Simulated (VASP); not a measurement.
Input of a VASP 6.6.1 run:

File INCAR:

```
PREC = Accurate ; ENCUT = 520
EDIFF = 1E-7 ; ISMEAR = 0
SIGMA = 0.1 ; LREAL = Auto
LASPH = True ; NELM = 60
ALGO = Normal ; ISIF = 2
LWAVE = False ; LCHARG = False
GGA = PE ; IVDW = 12
NBANDS = 49
```

Contents of KPOINTS:

```
regular mesh
0
Gamma
  4 3 1
```

Contents of POSCAR:

```
Al18W
1.0
    5.7275650000      0.0000000000      0.0000000000
    4.2956740000      7.4403250000      0.0000000000
    0.0000000000      0.0000000000     17.6765370000
Al W
18 1
Direct
    0.1666665958      0.1111111410      0.0565721668
    0.6666666831      0.1111111410      0.0565721668
    0.1666667458      0.4444444295      0.0565721668
    0.6666666585      0.4444444295      0.0565721668
    0.1666666204      0.7777778524      0.0565721668
    0.6666665331      0.7777778524      0.0565721668
   -0.1791599989      0.2177524503      0.1912741166
    0.3208543771      0.2208882004      0.1878566486
   -0.1737865638      0.5504344232      0.1898036363
    0.3295709785      0.5461016824      0.1917209802
   -0.1509970954      0.8818575801      0.1850674145
    0.3350704644      0.8819165829      0.1860410215
    0.0121038988      0.0102293919      0.3281644476
    0.5422094631     -0.0274841489      0.3058859323
   -0.0855338599      0.3572009287      0.3232644494
    0.4413799218      0.3149707842      0.3363231158
    0.0044307757      0.6630031618      0.3188527821
    0.4741105607      0.6788177936      0.3232026160
    0.2529059592      1.1372512625      0.4116990223
```

Potentials or basis: VASP PAW PBE potentials, release 64 (Al, W_sv).

Command:

```sh
$ cat potpaw_PBE.64/Al/POTCAR potpaw_PBE.64/W_sv/POTCAR > POTCAR
$ mpirun -np 1 vasp_std > vasp.out
```

Q: What does it give for the dispersion energy per atom?

A: -0.242 eV.

Q: Predict the largest force.

A: 0.203 eV/Å.

Q: Predict the band gap on the k mesh.

A: Zero (bands 34 and 35 overlap by 0.22 eV).

Forces on the atoms (eV/Å):
```
Al   0.026 -0.011  0.016
Al  -0.007  0.049 -0.009
Al   0.008  0.035  0.047
Al  -0.071 -0.007  0.081
Al   0.084 -0.130 -0.023
Al  -0.070 -0.044  0.000
Al  -0.011 -0.014  0.002
Al  -0.009 -0.016  0.015
Al   0.000 -0.004 -0.040
Al  -0.014 -0.012 -0.023
Al  -0.005  0.001  0.004
Al   0.000 -0.008  0.007
Al   0.045  0.018  0.044
Al  -0.002 -0.039  0.037
Al  -0.027  0.047 -0.051
Al  -0.018 -0.005  0.018
Al   0.007  0.008 -0.025
Al  -0.027 -0.048 -0.098
W    0.091  0.181 -0.003
```

Caveat: there is no dipole correction, which matters where the two faces differ; spin-orbit coupling is left out, which moves the levels of the heavy elements.

The PBE+D3(BJ) single point behind this (19 atoms in its input) took 14 min on one MPI rank of AMD EPYC 9R45 (Zen 5). The host was shared, so the time is rough.
